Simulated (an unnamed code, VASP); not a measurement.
## Two plane-wave programs on MoS2

File POSCAR:

```
MoS2
1.0
    3.1838783405      0.0000000000      0.0000000000
   -1.5919391702      2.7573195254      0.0000000000
    0.0000000000      0.0000000000     30.5725179208
Mo S
1 2
Direct
    0.3333333333      0.6666666667      0.2943820337
    0.6666666667      0.3333333333      0.3451609968
    0.6666666667      0.3333333333      0.2436030705
```

File INCAR.step1:

```
SYSTEM = MoS2
ALGO = Normal
DIPOL = 0.5 0.5 0.294
EDIFF = 1E-5
ENCUT = 520
GGA = PE
IDIPOL = 3
ISIF = 2
ISMEAR = 0
LASPH = .TRUE.
LCHARG = .FALSE.
LDIPOL = .TRUE.
LREAL = .FALSE.
LWAVE = .TRUE.
NBANDS = 20
NELM = 60
PREC = Accurate
SIGMA = 0.01
```

File INCAR.step2:

```
SYSTEM = MoS2
ALGO = Normal
DIPOL = 0.5 0.5 0.294
EDIFF = 1E-6
ENCUT = 520
GGA = PE
HFSCREEN = 0.2079
IDIPOL = 3
ISIF = 2
ISMEAR = 0
ISTART = 1
LASPH = .TRUE.
LCHARG = .FALSE.
LDIPOL = .TRUE.
LHFCALC = .TRUE.
LREAL = .FALSE.
LWAVE = .FALSE.
NBANDS = 20
NELM = 60
PREC = Accurate
PRECFOCK = Normal
SIGMA = 0.01
```

Contents of KPOINTS:

```
k-points
0
G
  6 6 1
  0 0 0
```

Input for the unnamed code:

```yaml
crystal:
  lattice:
    - [3.1838783405, 0.0, 0.0]
    - [-1.5919391702, 2.7573195254, 0.0]
    - [0.0, 0.0, 30.5725179208]
  atoms:
    - { symbol: Mo, position: [0.3333333333, 0.6666666667, 0.2943820337] }
    - { symbol: S, position: [0.6666666667, 0.3333333333, 0.3451609968] }
    - { symbol: S, position: [0.6666666667, 0.3333333333, 0.2436030705] }
  periodic: [true, true, false]
kpoints:
  mp_grid: { grid: [6, 6, 1] }
  band_path:
    path: [[0.0, 0.0, 0.0], [0.5, 0.0, 0.0], [0.3333333333, 0.3333333333, 0.0]]
    npoints: 1
hamiltonian:
  xc: hse06
scf:
  occupations: { method: fixed }
  n_extra_bands: 4
output:
  forces: true
  stress: true
  eigenvalues: true
```

Alike in both runs: task single point; functional HSE06; k mesh 6 × 6 × 1; no spin polarisation.

|  | VASP | unnamed code |
| --- | --- | --- |
| version | VASP 6.6.1 | unnamed code |
| potentials or method | VASP PAW PBE potentials, release 64 (Mo_sv, S) | plane waves, PAW |
| plane-wave cutoff (eV) | 520 | 420 |
| occupations | gaussian, width 0.01 eV | fixed |
| valence electrons in the cell | 26 | 26 |

The unnamed code gave:

- gap on the k mesh at the Fermi level (eV): 2.11
- rms of the force components (eV/Å): 0.149

Question: Estimate VASP's values.

Answer: gap on the k mesh at the Fermi level (eV): 2.12; rms of the force components (eV/Å): 0.162.

Atom by atom the forces differ by 0.013 eV/Å (rms over components). The unnamed code's warnings: stress exchange threshold loose, stress scf threshold loose.

Cost of the runs:

- unnamed code: 48 s of wall time on 4 threads of an Arm Neoverse V2, started by `dft run input.yaml --threads 4 --pin off --max-ram 5529MiB --backend cpu --events-out ev --progress --plain --runs-dir out`.

Each time is that of a single run on a shared host, so it is rough. A time includes anything else that the run computed. The unnamed code was a development build.
